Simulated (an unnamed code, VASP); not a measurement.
# Ga2Te2O: VASP beside the unnamed code

```
Ga Te O
1.0
     4.13005    0.00000    0.00000
    -2.06503    3.57673    0.00000
     0.00000    0.00000    9.55046
Ga Te O
2 2 1
Direct
  0.33333 0.66667 0.50000
  0.66667 0.33333 0.50000
  0.00000 0.00000 0.29881
  0.00000 0.00000 0.70119
  0.00000 0.00000 0.00000
```

Alike in both runs: task relaxation of cell and atoms; functional PBE; k mesh 6 × 6 × 2; occupations gaussian, width 0.1 eV; no spin polarisation.

```csv
,VASP,unnamed code
version,VASP 6.6.1,unnamed code
potentials or method,"VASP PAW PBE potentials, release 64 (Ga_d, Te, O)","scalar-relativistic, plane waves, PAW"
plane-wave cutoff (eV),600,420
valence electrons in the cell,44,64
```

```tsv
	VASP	unnamed code	unnamed code less VASP
gap on the k mesh at the Fermi level, each at its own relaxed structure (eV)	none	none	-
relaxed volume (Å³/atom)	29.61	29.63	+0.013
relaxed length of the cell vector where the two differ most in proportion (Å)	7.205	7.207	+0.0028
```

A gap of «none» marks a metal or a gap that the smearing closes. VASP's potentials hold 44 valence electrons a cell and the unnamed code's 64, so a difference there can come from the potentials and not from the codes.

Spin-orbit coupling is off throughout.

How long it took:

- unnamed code: 106 s of wall time on 1 thread of an Arm Neoverse V1, started by `dft run input.yaml --threads 1 --pin off --max-ram 2560MiB --backend cpu --events-out ev --progress --plain --runs-dir out`.

Each time is that of a single run on a host shared with other jobs, which can slow it. The unnamed code's time covers its whole relaxation, of 17 steps. The unnamed code was a development build. These times show the scale of the cost.
